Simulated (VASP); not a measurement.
B17BrN17 (a cell with a defect), 35 atoms in the cell. The cell holds a defect, 35 atoms: a = 7.465 Å, b = 7.465 Å, c = 6.495 Å, α = 90.00°, β = 90.00°, γ = 120.00°. 

* Program: VASP 6.6.1
* Task: single point
* Functional: PBE
* Potentials or basis: VASP PAW PBE potentials, release 64 (B, N, Br)
* Cutoff: 520 eV
* k mesh: 1 × 1 × 1, shifted
* Occupations: fermi-dirac, width 0.01 eV
* Spin: no spin polarisation
* Dipole correction: no
* Charge: 1
* Further INCAR settings: LREAL = Auto; ALGO = Normal; EDIFF = 1e-06; NBANDS = 94; ISYM = -1; NELECT = 142.0

Potentials or basis: VASP PAW PBE potentials, release 64 (B, N, Br).

Launch:

```console
$ cat potpaw_PBE.64/B/POTCAR potpaw_PBE.64/N/POTCAR potpaw_PBE.64/Br/POTCAR > POTCAR
$ mpirun -np 1 vasp_std > vasp.out
```

Hardware: 1 thread of Intel Xeon 8259CL, on a shared host.

**Question.** Estimate the wall time of this run.

**Answer.** Run time: 2.2 min on 1 thread of Intel Xeon 8259CL (shared host), peak memory 0.37 GiB. Counts: scf iterations 17, k points 1.
